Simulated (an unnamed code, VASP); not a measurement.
**Two plane-wave programs on KMgF3**

File INCAR:

```
  ALGO = Normal
  EDIFF = 1E-6
  ENCUT = 520
  GGA = CA
  ISIF = 2
  ISMEAR = 0
  LASPH = True
  LCHARG = True
  LELF = True
  LREAL = False
  LVHAR = True
  LWAVE = False
  NBANDS = 24
  NELM = 100
  PREC = Accurate
  SIGMA = 0.01
```

Contents of KPOINTS:

```
k-points
0
Gamma
  6 6 6
```

POSCAR

```
KMgF3
1.0
    3.9802385496      0.0000000000      0.0000000000
    0.0000000000      3.9802385496      0.0000000000
    0.0000000000      0.0000000000      3.9802385496
K Mg F
1 1 3
Direct
    0.0000000000      0.0000000000      0.0000000000
    0.5000000000      0.5000000000      0.5000000000
    0.5000000000      0.5000000000      0.0000000000
    0.5000000000      0.0000000000      0.5000000000
    0.0000000000      0.5000000000      0.5000000000
```

Input for the unnamed code:

```yaml
crystal:
  lattice:
    - [3.9802385496, 0.0, 0.0]
    - [0.0, 3.9802385496, 0.0]
    - [0.0, 0.0, 3.9802385496]
  atoms:
    - { symbol: K, position: [0.0, 0.0, 0.0] }
    - { symbol: Mg, position: [0.5, 0.5, 0.5] }
    - { symbol: F, position: [0.5, 0.5, 0.0] }
    - { symbol: F, position: [0.5, 0.0, 0.5] }
    - { symbol: F, position: [0.0, 0.5, 0.5] }
kpoints:
  mp_grid: { grid: [6, 6, 6] }
  band_path:
    path: [[0.0, 0.0, 0.0], [0.0, 0.5, 0.0], [0.5, 0.5, 0.0], [0.5, 0.5, 0.5]]
    npoints: 1
hamiltonian:
  xc: lda
scf:
  occupations: { method: fixed }
  n_extra_bands: 5
output:
  forces: true
  stress: true
  eigenvalues: true
```

Alike in both runs: task single point; functional LDA; k mesh 6 × 6 × 6; no spin polarisation.

|  | VASP | unnamed code |
| --- | --- | --- |
| version | VASP 6.6.1 | unnamed code |
| potentials or method | VASP PAW LDA potentials, release 64 (K_sv, Mg, F) | plane waves, PAW |
| plane-wave cutoff (eV) | 520 | 420 |
| occupations | gaussian, width 0.01 eV | fixed |
| valence electrons in the cell | 32 | 40 |

The unnamed code gave:

| Quantity | Value |
| --- | --- |
| gap on the k mesh at the Fermi level (eV) | 7.02 |
| pressure (GPa) | -4.2 |

What did VASP give for the same quantities?

gap on the k mesh at the Fermi level (eV): 6.99; pressure (GPa): -5.0.

LDA's correlation is that of Perdew and Zunger in VASP and of Perdew and Wang (1992) in the unnamed code. VASP's potentials hold 32 valence electrons a cell and the unnamed code's 40, so a difference there can come from the potentials and not from the codes.

Run times:

- unnamed code: 0.69 s of wall time on 4 threads of an Arm Neoverse V2, started by `dft run input.yaml --threads 4 --pin off --max-ram 7372MiB --backend cpu --events-out ev --progress --plain --runs-dir out`.

Each run was timed once on a shared host, so it is rough. A run may also have computed things that aren't shown. The unnamed code was a development build. These times show the scale of the cost.
